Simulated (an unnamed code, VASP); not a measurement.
One calculation of NbCd3, two programs

```xyz
4
Lattice="4.2009 0.0000 0.0000 0.0000 4.2009 0.0000 0.0000 0.0000 4.2009" Properties=species:S:1:pos:R:3 pbc="T T T"
Nb    0.0000    0.0000    0.0000
Cd    0.0000    2.1005    2.1005
Cd    2.1005    0.0000    2.1005
Cd    2.1005    2.1005    0.0000
```

Change from the starting cell: volume scaled by 0.99.

Alike in both runs: task single point; functional LDA; k mesh 9 × 9 × 9; occupations fermi-dirac, width 0.08 eV; no spin polarisation.

|  | VASP | unnamed code |
| --- | --- | --- |
| version | VASP 6.6.1 | unnamed code |
| potentials or method | VASP PAW LDA potentials, release 64 (Nb_sv, Cd), cutoff 520 eV | all-electron LAPW, scalar-relativistic |

The unnamed code gave:

* pressure (GPa): -1.4

Q: Estimate VASP's values.

A: Pressure (GPa): -0.5.

LDA's correlation is that of Perdew and Zunger in VASP and of Perdew and Wang (1992) in the unnamed code. The unnamed code ran all-electron here, and VASP with PAW potentials.

Time and hardware:

|  | VASP | unnamed code |
| --- | --- | --- |
| wall time | not given | 76 s |
| run on | 1 core | 1 thread |
| processor | AMD EPYC 7R43 (Zen 3) | Arm Neoverse V1 |
| launch command | `mpirun -np 1 vasp_std > vasp.out` | `dft run input.yaml --threads 1 --pin off --max-ram 4096MiB --backend cpu --events-out ev --progress --plain --runs-dir out` |

Each run was timed once on a host shared with other jobs, which can slow it. A time includes anything else that the run computed. The unnamed code was a development build. These times show the scale of the cost.
